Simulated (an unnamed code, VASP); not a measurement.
**One calculation of CoO, two programs**

INCAR

```
SYSTEM = CoO
PREC = Accurate ; ENCUT = 700
EDIFF = 1E-6 ; ISMEAR = 0
SIGMA = 0.05 ; LREAL = .FALSE.
LASPH = .TRUE. ; NELM = 200
ALGO = Normal ; ISIF = 2
LWAVE = .FALSE. ; LCHARG = .FALSE.
ISPIN = 2 ; MAGMOM = 2.87 0.26
LORBIT = 11 ; LMAXMIX = 4
LDAU = .TRUE. ; LDAUTYPE = 2
LDAUL = 2 -1 ; LDAUU = 3.3 0
LDAUJ = 0 0 ; LDAUPRINT = 1
GGA = B5 ; ALDAX = 1.0
AGGAX = 1.0 ; AGGAC = 1.0
ALDAC = 0.0 ; NBANDS = 22
GGA_COMPAT = .FALSE.
```

Contents of KPOINTS:

```
regular mesh
0
G
  10 10 10
  0 0 0
```

File POSCAR:

```
CoO
1.0
    0.0000000000      2.1766440347      2.1766440347
    2.1766440347      0.0000000000      2.1766440347
    2.1766440347      2.1766440347      0.0000000000
Co O
1 1
Direct
    0.0000000000      0.0000000000      0.0000000000
    0.5000000000      0.5000000000      0.5000000000
```

Input for the unnamed code:

```yaml
crystal:
  lattice:
    - [0.0, 2.1766440347, 2.1766440347]
    - [2.1766440347, 0.0, 2.1766440347]
    - [2.1766440347, 2.1766440347, 0.0]
  atoms:
    - { symbol: Co, position: [0.0, 0.0, 0.0], spin: 2.88 }
    - { symbol: O, position: [0.5, 0.5, 0.5] }
basis:
  ecutwfc: 420
  ecutrho_ratio: 4
kpoints:
  mp_grid: { grid: [10, 10, 10] }
hamiltonian:
  xc: blyp
  hubbard:
    sites:
      - { species: Co, l: d, u_eff: 3.3, starting_ns: start.occupation_matrices }
    ns_hold: { iters: 6 }
scf:
  occupations: { method: gaussian, width: 0.05 }
  lower_state_search: "off"
output:
  forces: true
  stress: true
  eigenvalues: true
  populations: true
  hubbard: { sites: [{ species: Co, l: d }] }
magnetization:
  spin_polarized: true
```

Alike in both runs: task single point; functional BLYP; k mesh 10 × 10 × 10; occupations gaussian, width 0.05 eV; collinear spin; Hubbard terms Co d U = 3.3 eV.

|  | VASP | unnamed code |
| --- | --- | --- |
| version | VASP 6.6.1 | unnamed code |
| potentials or method | VASP PAW PBE potentials, release 64 (Co_sv, O) | scalar-relativistic, plane waves, PAW |
| plane-wave cutoff (eV) | 700 | 420 |
| valence electrons in the cell | 23 | 23 |

```tsv
	VASP	unnamed code	unnamed code less VASP
pressure (GPa)	-4.5	3.3	+7.81
net moment per atom (μB)	1.50	1.50	0.000
size of the moment on the site where the two differ most (μB)	2.67	2.61	-0.059
```

VASP's potentials were made for PBE, not for BLYP. Site moments also hang on the region over which each program counts them. The programs project onto different local orbitals, so the same U acts differently, and such runs can settle in different states. The unnamed code's warnings: symmetry narrowed by occupation matrices.

Time and hardware:

|  | unnamed code | VASP |
| --- | --- | --- |
| wall time | 2.9 s | not given |
| run on | 4 threads | 1 core |
| processor | Arm Neoverse V2 | Intel Xeon 6975P-C (Granite Rapids) |
| launch command | `dft run input.yaml --threads 4 --pin off --max-ram 8192MiB --backend cpu --events-out ev --progress --plain --runs-dir out` | `mpirun -np 1 vasp_std > vasp.out` |

Each run was timed once on a shared host, so it is rough. A time includes anything else that the run computed. The unnamed code was a development build. These times show the scale of the cost.
